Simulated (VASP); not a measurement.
# HfSi2 (Cmcm) in VASP: notebook

HfSi2 is run at these levels: PBE; tasks: single point, relaxation of shape and atoms at fixed volume.

All numbers are computed with VASP 6.6.1; they aren't measurements. Logs are shortened: lines on timing, memory, paths and dates and some standing lists are left out, and cuts for length are marked.

## 1. The cell of the first run

The structure is orthorhombic, space group Cmcm (No. 63). Conventional cell: a = 3.793 Å, b = 15.030 Å, c = 3.593 Å, α = 90.00°, β = 90.00°, γ = 90.00°. Hf (site symmetry m2m) has 10 Si at 2.73 to 3.07 Å and 6 Hf at 3.59 to 3.79 Å within 3.8 Å. Within 3.2 Å of Si (site symmetry m2m) lie 2 Si at 2.42 Å and 6 Hf at 2.73 to 3.07 Å. Within 3.6 Å of Si (site symmetry m2m) lie 10 Si at 2.61 to 3.59 Å and 4 Hf at 2.82 to 2.85 Å.

## 2. Single point, PBE (biaxial strain in the a-b plane: +3.0 %, then relaxed in part)

The input, INCAR:

```
SYSTEM = HfSi2
  PREC = Accurate
  ENCUT = 500
  EDIFF = 1E-6
  ISMEAR = 0
  SIGMA = 0.1
  LREAL = .False.
  LASPH = .True.
  NELM = 120
  ALGO = Normal
  ISIF = 2
  LWAVE = .False.
  LCHARG = .False.
  GGA = PE
  NBANDS = 48
  GGA_COMPAT = .False.
```

The input, KPOINTS:

```
regular mesh
0
Gamma
  10 4 10
  0 0 0
```

The input, POSCAR:

```
HfSi2
1.0
    3.7930109790      0.0000000000      0.0000000000
    0.0000000000     15.0297601135      0.0000000000
    0.0000000000      0.0000000000      3.5927372155
Hf Si
4 8
Direct
    0.0000000000      0.1069610278      0.2500000000
    0.5000000000      0.3930389722      0.7500000000
    0.5000000000      0.6069610278      0.2500000000
    0.0000000000      0.8930389722      0.7500000000
    0.0000000000      0.4460464261      0.2500000000
    0.5000000000      0.0539535739      0.7500000000
    0.5000000000      0.2486036175      0.2500000000
    0.0000000000      0.2513963825      0.7500000000
    0.5000000000      0.9460464261      0.2500000000
    0.0000000000      0.5539535739      0.7500000000
    0.0000000000      0.7486036175      0.2500000000
    0.5000000000      0.7513963825      0.7500000000
```

Potentials or basis: VASP PAW PBE potentials, release 64 (Hf_pv, Si).

Started as:

```console
$ cat potpaw_PBE.64/Hf_pv/POTCAR potpaw_PBE.64/Si/POTCAR > POTCAR
$ mpirun -np 1 vasp_std > vasp.out
```

OUTCAR:

```text
SYSTEM = HfSi2
   PREC = Accurate
   ENCUT = 500
   EDIFF = 1E-6
   ISMEAR = 0
   LREAL = .False.
   LASPH = .True.
   NELM = 120
   ISIF = 2
   GGA = PE

 ion  position               nearest neighbor table
   1  0.000  0.107  0.250-   6 2.73   6 2.73   6 2.73   6 2.73   8 2.82   8 2.82   7 2.85   7 2.85
                             9 3.07   9 3.07   4 3.68   4 3.68
   2  0.500  0.393  0.750-   5 2.73   5 2.73   5 2.73   5 2.73   7 2.82   7 2.82   8 2.85   8 2.85
                            10 3.07  10 3.07   3 3.68   3 3.68
   3  0.500  0.607  0.250-  10 2.73  10 2.73  10 2.73  10 2.73  12 2.82  12 2.82  11 2.85  11 2.85
                             5 3.07   5 3.07   2 3.68   2 3.68
   4  0.000  0.893  0.750-   9 2.73   9 2.73   9 2.73   9 2.73  11 2.82  11 2.82  12 2.85  12 2.85
                             6 3.07   6 3.07   1 3.68   1 3.68
   5  0.000  0.446  0.250-  10 2.42  10 2.42   2 2.73   2 2.73   2 2.73   2 2.73   3 3.07   3 3.07

   6  0.500  0.054  0.750-   9 2.42   9 2.42   1 2.73   1 2.73   1 2.73   1 2.73   4 3.07   4 3.07

   7  0.500  0.249  0.250-   8 2.61   8 2.61   8 2.61   8 2.61   2 2.82   2 2.82   1 2.85   1 2.85
[... 7 lines left out ...]
  11  0.000  0.749  0.250-  12 2.61  12 2.61  12 2.61  12 2.61   4 2.82   4 2.82   3 2.85   3 2.85

  12  0.500  0.751  0.750-  11 2.61  11 2.61  11 2.61  11 2.61   3 2.82   3 2.82   4 2.85   4 2.85

  LATTYP: Found a simple orthorhombic cell.
 ALAT       =     3.5927372155
 B/A-ratio  =     1.0557440613
 C/A-ratio  =     4.1833730696

  Lattice vectors:

 A1 = (   0.0000000000,   0.0000000000,   3.5927372155)
 A2 = (   3.7930109790,   0.0000000000,   0.0000000000)
 A3 = (   0.0000000000,  15.0297601135,   0.0000000000)

Analysis of symmetry for initial positions (statically):
=====================================================================
 Subroutine PRICEL returns following result:

  LATTYP: Found a base centered orthorhombic cell.
 ALAT       =     3.7930109790
 B/A-ratio  =     3.9624879012
 C/A-ratio  =     0.9471992661

  Lattice vectors:

 A1 = (  -1.8965054895,   7.5148800567,   0.0000000000)
 A2 = (  -1.8965054895,  -7.5148800568,   0.0000000000)
 A3 = (   0.0000000000,   0.0000000000,   3.5927372155)

   2 primitive cells build up your supercell.

 Routine SETGRP: Setting up the symmetry group for a
 simple orthorhombic supercell.

 Subroutine GETGRP returns: Found  8 space group operations
 (whereof  4 operations were pure point group operations)
 out of a pool of  8 trial point group operations.

The static configuration has the point symmetry C_2h.
 The point group associated with its full space group is D_2h.

Analysis of symmetry for dynamics (positions and initial velocities):
=====================================================================
 Subroutine PRICEL returns following result:

  LATTYP: Found a base centered orthorhombic cell.
 ALAT       =     3.7930109790
 B/A-ratio  =     3.9624879012
 C/A-ratio  =     0.9471992661

  Lattice vectors:

 A1 = (  -1.8965054895,   7.5148800567,   0.0000000000)
 A2 = (  -1.8965054895,  -7.5148800568,   0.0000000000)
 A3 = (   0.0000000000,   0.0000000000,   3.5927372155)

   2 primitive cells build up your supercell.

 Routine SETGRP: Setting up the symmetry group for a
 simple orthorhombic supercell.

 Subroutine GETGRP returns: Found  8 space group operations
 (whereof  4 operations were pure point group operations)
 out of a pool of  8 trial point group operations.

The dynamic configuration has the point symmetry C_2h.
 The point group associated with its full space group is D_2h.

 Subroutine INISYM returns: Found  8 space group operations
 (whereof  4 operations are pure point group operations),
 and found     2 'primitive' translations

----------------------------------------------------------------------------------------

                                     Primitive cell

  volume of cell :     102.4075

  direct lattice vectors                    reciprocal lattice vectors
    -1.896505489  7.514880057  0.000000000    -0.263642791  0.066534661  0.000000000
    -1.896505489 -7.514880057  0.000000000    -0.263642791 -0.066534661  0.000000000
     0.000000000  0.000000000  3.592737215     0.000000000  0.000000000  0.278339311

  length of vectors
     7.750493877  7.750493877  3.592737215     0.271908776  0.271908776  0.278339311

  position of ions in fractional coordinates (direct lattice)
     0.106961028  0.893038972  0.250000000
     0.893038972  0.106961028  0.750000000
     0.446046426  0.553953574  0.250000000
     0.553953574  0.446046426  0.750000000
     0.748603618  0.251396382  0.250000000
     0.251396382  0.748603618  0.750000000

  ion indices of the primitive-cell ions
   primitive index   ion index
                 1           1
                 2           4
                 3           5
                 4          10
                 5          11
                 6           8

----------------------------------------------------------------------------------------

 KPOINTS: regular mesh

Automatic generation of k-mesh.
 Grid dimensions read from file:
 generate k-points for:   10    4   10

 Generating k-lattice:

  Cartesian coordinates                     Fractional coordinates (reciprocal lattice)
     0.026364279  0.000000000  0.000000000     0.100000000  0.000000000  0.000000000
     0.000000000  0.016633665  0.000000000     0.000000000  0.250000000  0.000000000
     0.000000000  0.000000000  0.027833931     0.000000000  0.000000000  0.100000000

  Length of vectors
     0.026364279  0.016633665  0.027833931

  Shift w.r.t. Gamma in fractional coordinates (k-lattice)
     0.000000000  0.000000000  0.000000000

 Subroutine IBZKPT returns following result:
 ===========================================

 Found    108 irreducible k-points:

 Following reciprocal coordinates:
            Coordinates               Weight
  0.000000  0.000000  0.000000      1.000000
  0.100000  0.000000  0.000000      2.000000
  0.200000  0.000000  0.000000      2.000000
  0.300000  0.000000  0.000000      2.000000
  0.400000  0.000000  0.000000      2.000000
  0.500000  0.000000  0.000000      1.000000
[... 16 lines left out ...]
  0.400000  0.000000  0.100000      4.000000
  0.500000  0.000000  0.100000      2.000000
 [... further k-points ...]
   k-points           NKPTS =    108   k-points in BZ     NKDIM =    108   number of bands    NBANDS=     48
   number of dos      NEDOS =    301   number of ions     NIONS =     12
   total plane-waves  NPLWV =  87808
   dimension x,y,z NGX =    28 NGY =  112 NGZ =   28
   dimension x,y,z NGXF=    56 NGYF=  224 NGZF=   56
   ions per type =               4   8
   NGX,Y,Z   is equivalent  to a cutoff of  12.27, 12.39, 12.96 a.u.
   NGXF,Y,Z  is equivalent  to a cutoff of  24.54, 24.78, 25.91 a.u.
 SYSTEM =  HfSi2
   PREC   = accura    normal or accurate (medium, high low for compatibility)
   ISTART =      0    job   : 0-new  1-cont  2-samecut
   ICHARG =      2    charge: 1-file 2-atom 10-const
   ISPIN  =      1    spin polarized calculation?
   LNONCOLLINEAR =      F non collinear calculations
   LSORBIT =      F    spin-orbit coupling
   LASPH  =      T    aspherical Exc in radial PAW
   ENCUT  =  500.0 eV  36.75 Ry    6.06 a.u.   6.92 27.40  6.55*2*pi/ulx,y,z
   NELM   =    120;   NELMIN=  2; NELMDL= -5     # of ELM steps
   EDIFF  = 0.1E-05   stopping-criterion for ELM
   LREAL  =      F    real-space projection
   EDIFFG = 0.1E-04   stopping-criterion for IOM
   NSW    =      0    number of steps for IOM
   IBRION =     -1    ionic relax: 0-MD 1-quasi-New 2-CG
   NFREE  =      0    steps in history (QN), initial steepest desc. (CG)
   ISIF   =      2    stress and relaxation
   ISYM   =      2    0-nonsym 1-usesym 2-fastsym
   POTIM  = 0.5000    time-step for ionic-motion
   TEBEG  =    0.0;   TEEND  =   0.0 temperature during run
   PSTRESS=    0.0 pullay stress
   NELECT =      72.0000    total number of electrons
   NUPDOWN=      -1.0000    fix difference up-down
   EMIN   =  10.00;   EMAX   =-10.00  energy-range for DOS
   EFERMI =   0.00;   METHOD = LEGACY
   ISMEAR =     0;   SIGMA  =   0.10  broadening in eV -4-tet -1-fermi 0-gaus
   EFERMI_NEDOS =   21; number of points for ismear=-14 and -15
   IALGO  =     38    algorithm
   IMIX   =      4    mixing-type and parameters
     AMIX     =   0.40;   BMIX     =  1.00
     AMIX_MAG =   1.60;   BMIX_MAG =  1.00
  volume/ion in A,a.u.               =      17.07       115.18
  Fermi-wavevector in a.u.,A,eV,Ry     =   1.155398  2.183387 18.163039  1.334946
  Thomas-Fermi vector in A             =   2.292027
   LORBIT       =      0    0 simple, 1 ext, 2 COOP (PROOUT), +10 PAW based schemes
   GGA     = PE    functional components
   LHFCALC =     F    Hartree Fock is set to
   AEXX    =    0.0000 exact exchange contribution
   IVDW    =     0    specifies the selected vdW correction
   LEPSILON=     F    determine dielectric tensor
   LRPA    =     F    only Hartree local field effects (RPA)
 non-spin polarized calculation
 Gauss-broadening in eV      SIGMA  =   0.10
  energy-cutoff  :      500.00
  volume of cell :      204.81
 maximum number of plane-waves:      5236
 NGX is ok and might be reduce to    28

 number of electron      72.0000014 magnetization

 Free energy of the ion-electron system (eV)
  ---------------------------------------------------
  ext. energy  EPLUGINS =         0.00000000
  ---------------------------------------------------
  free energy    TOTEN  =       -89.63479794 eV

  energy without entropy =      -89.62076197  energy(sigma->0) =      -89.62777995

 E-fermi :   7.8906     XC(G=0): -11.1787

 val. band max:        7.8884973358   @ k =   0.3000   0.2500   0.0000
 cond. band min:       7.9120702838   @ k =   0.0000   0.5000   0.2000
 fundamental gap:      0.0235729480
 Fermi energy:         7.8906494656

 k-point     1 :       0.0000    0.0000    0.0000
  band No.  band energies     occupation
      1     -23.1000      2.00000
      2     -23.0930      2.00000
      3     -23.0489      2.00000
      4     -23.0483      2.00000
      5     -23.0375      2.00000
      6     -23.0369      2.00000
[... 1213 lines left out ...]
     47      10.4061      0.00000
     48      10.4061      0.00000

 [... further k-points ...]
[... 5 lines left out ...]
  --------------------------------------------------------------------------------------
  -------------------------------------------------------------------------------------
  Total       -8.8600370     -7.2030423     -0.2135536      0.0000000     -0.0000000      0.0000000
  in kB      -69.3081838    -56.3462409     -1.6705362      0.0000000     -0.0000000      0.0000000
  external PRESSURE =     -42.4416536 kB  Pullay stress =       0.0000000 kB

 VOLUME and BASIS-vectors are now :
 -----------------------------------------------------------------------------
  energy-cutoff  :      500.00
  volume of cell :      204.81
      direct lattice vectors                 reciprocal lattice vectors
     3.793010979  0.000000000  0.000000000     0.263642791  0.000000000  0.000000000
     0.000000000 15.029760114  0.000000000     0.000000000  0.066534661  0.000000000
     0.000000000  0.000000000  3.592737216     0.000000000  0.000000000  0.278339311

 POSITION                                       TOTAL-FORCE (eV/Angst)
 -----------------------------------------------------------------------------------
      0.00000      1.60760      0.89818         0.000000     -0.002792     -0.000000
      1.89651      5.90728      2.69455         0.000000      0.002792      0.000000
      1.89651      9.12248      0.89818         0.000000     -0.002792      0.000000
      0.00000     13.42216      2.69455         0.000000      0.002792     -0.000000
      0.00000      6.70397      0.89818         0.000000      0.017039     -0.000000
      1.89651      0.81091      2.69455         0.000000     -0.017039     -0.000000
      1.89651      3.73645      0.89818        -0.000000      0.000361     -0.000000
      0.00000      3.77843      2.69455        -0.000000     -0.000361      0.000000
      1.89651     14.21885      0.89818         0.000000      0.017039     -0.000000
      0.00000      8.32579      2.69455         0.000000     -0.017039     -0.000000
      0.00000     11.25133      0.89818        -0.000000      0.000361     -0.000000
      1.89651     11.29331      2.69455        -0.000000     -0.000361      0.000000
 -----------------------------------------------------------------------------------
    total drift:                                0.000000      0.000000     -0.000000

  FREE ENERGIE OF THE ION-ELECTRON SYSTEM (eV)
  ---------------------------------------------------
  free  energy   TOTEN  =       -89.6347979352 eV

  energy  without entropy=      -89.6207619714  energy(sigma->0) =      -89.62777995
```

Run time: 18 min. Hardware: 1 thread of Oxide Virtual Turin-like, shared host; peak memory 0.75 GiB.

What came out:

```
Free energy            : -89.6348 eV
Pressure               : -4.2 GPa
Largest force          : 0.017 eV/Å
Band gap on the k mesh : zero (bands 36 and 37 overlap by 0.90 eV)
```

Forces in eV/Å, atoms in the order of the input:
```
Hf   0.000 -0.003  0.000
Hf   0.000  0.003  0.000
Hf   0.000 -0.003  0.000
Hf   0.000  0.003  0.000
Si   0.000  0.017  0.000
Si   0.000 -0.017  0.000
Si   0.000  0.000  0.000
Si   0.000  0.000  0.000
Si   0.000  0.017  0.000
Si   0.000 -0.017  0.000
Si   0.000  0.000  0.000
Si   0.000  0.000  0.000
```

Stress tensor (GPa, compression positive):
```
-6.93  0.00  0.00
 0.00 -5.63  0.00
 0.00  0.00 -0.17
```

Caveat: the cell differs from its parent crystal (biaxial strain in the a-b plane: +3.0 %, then relaxed in part); the stress differs along the axes, from -7 to -0 GPa; spin-orbit coupling is left out, which moves the levels of the heavy elements.

## 3. Relaxation of shape and atoms at fixed volume, PBE (14.42 Å³/atom)

The input, INCAR:

```
PREC = Accurate ; ENCUT = 500
EDIFF = 1E-7 ; ISMEAR = 0
SIGMA = 0.1 ; LREAL = False
LASPH = True ; NELM = 120
ALGO = Normal ; ISIF = 4
LWAVE = False ; LCHARG = False
GGA = PE ; IBRION = 2
NSW = 50 ; EDIFFG = -0.01
GGA_COMPAT = False ; NELMIN = 4
```

The input, KPOINTS:

```
Automatic mesh
0
Gamma
  10 10 10
```

The input, POSCAR:

```
HfSi2
1.0
    1.7748373123     -6.8850755482      0.0000000000
    1.7748373123      6.8850755482      0.0000000000
    0.0000000000      0.0000000000      3.5405727976
Hf Si
2 4
Direct
    0.8963484208      0.1036515792      0.2500000000
    0.1036515792      0.8963484208      0.7500000000
    0.5565393365      0.4434606635      0.2500000000
    0.4434606635      0.5565393365      0.7500000000
    0.2501602288      0.7498397712      0.2500000000
    0.7498397712      0.2501602288      0.7500000000
```

Potentials or basis: VASP PAW PBE potentials, release 64 (Hf_pv, Si).

Started as:

```console
$ cat potpaw_PBE.64/Hf_pv/POTCAR potpaw_PBE.64/Si/POTCAR > POTCAR
$ mpirun -np 1 vasp_std > vasp.out
```

Wall time 46 min (1 thread of Oxide Virtual Turin-like, shared host); peak memory 0.45 GiB.

It converged, with:

```yaml
Free_energy: -44.2319 eV
Energy_gained_by_relaxing: 0.5 meV/atom
Ionic_steps: 5
Pressure_after_relaxing: 21.2 GPa
Largest_force_after_relaxing: 0.009 eV/Å
Band_gap_on_the_k_mesh: zero (bands 18 and 19 overlap by 1.45 eV)
```

Forces on the atoms (eV/Å):
```
Hf   0.000 -0.009  0.000
Hf   0.000  0.009  0.000
Si   0.000 -0.006  0.000
Si   0.000  0.006  0.000
Si   0.000 -0.009  0.000
Si   0.000  0.009  0.000
```

Stress tensor (GPa, compression positive):
```
21.17  0.00  0.00
 0.00 21.27  0.00
 0.00  0.00 21.15
```

Step by step:
```tsv
step	energy change (eV)	largest force (eV/Å)	pressure (GPa)	volume (Å³)
1	0.0000	0.1182	21.59	86.53
2	-0.0023	0.0635	21.39	86.53
3	-0.0027	0.0663	21.27	86.53
4	-0.0031	0.0202	21.21	86.53
5	-0.0032	0.0093	21.20	86.53
```

Final structure:
```
Hf Si
1.0
     1.77935   -6.84603    0.00000
     1.77935    6.84603    0.00000
     0.00000    0.00000    3.55174
Hf Si
2 4
Direct
  0.89700 0.10300 0.25000
  0.10300 0.89700 0.75000
  0.55729 0.44271 0.25000
  0.44271 0.55729 0.75000
  0.25006 0.74994 0.25000
  0.74994 0.25006 0.75000
```

Levels at points of the mesh, in eV from the Fermi level:
| k point | band 14 | band 15 | band 16 | band 17 | band 18 | band 19 | band 20 | band 21 | band 22 |
| --- | --- | --- | --- | --- | --- | --- | --- | --- | --- |
| (0.00, 0.00, 0.00) | -2.91 | -2.69 | -2.66 | -2.47 | 0.36 | 1.08 | 1.17 | 1.85 | 1.92 |
| (0.50, 0.00, 0.00) | -3.05 | -2.00 | -1.75 | -0.94 | -0.65 | -0.62 | 1.04 | 1.17 | 2.27 |
| (0.50, 0.50, 0.00) | -3.17 | -3.01 | -2.17 | -1.60 | 0.83 | 1.03 | 1.32 | 1.38 | 2.15 |
| (0.00, 0.00, 0.50) | -3.00 | -2.25 | -2.25 | -0.06 | -0.06 | 0.59 | 0.59 | 1.80 | 1.80 |
| (0.50, 0.00, 0.50) | -4.36 | -3.47 | -3.47 | -2.74 | -2.74 | 2.38 | 2.38 | 3.04 | 3.04 |
| (0.50, 0.50, 0.50) | -3.49 | -2.71 | -2.71 | -1.15 | -1.15 | 0.29 | 0.29 | 2.71 | 2.71 |

Caveat: spin-orbit coupling is left out, which moves the levels of the heavy elements.

(Continued in part 2 of 2.)

The gap in the log of VASP goes by the Fermi energy; the results here count the filled bands.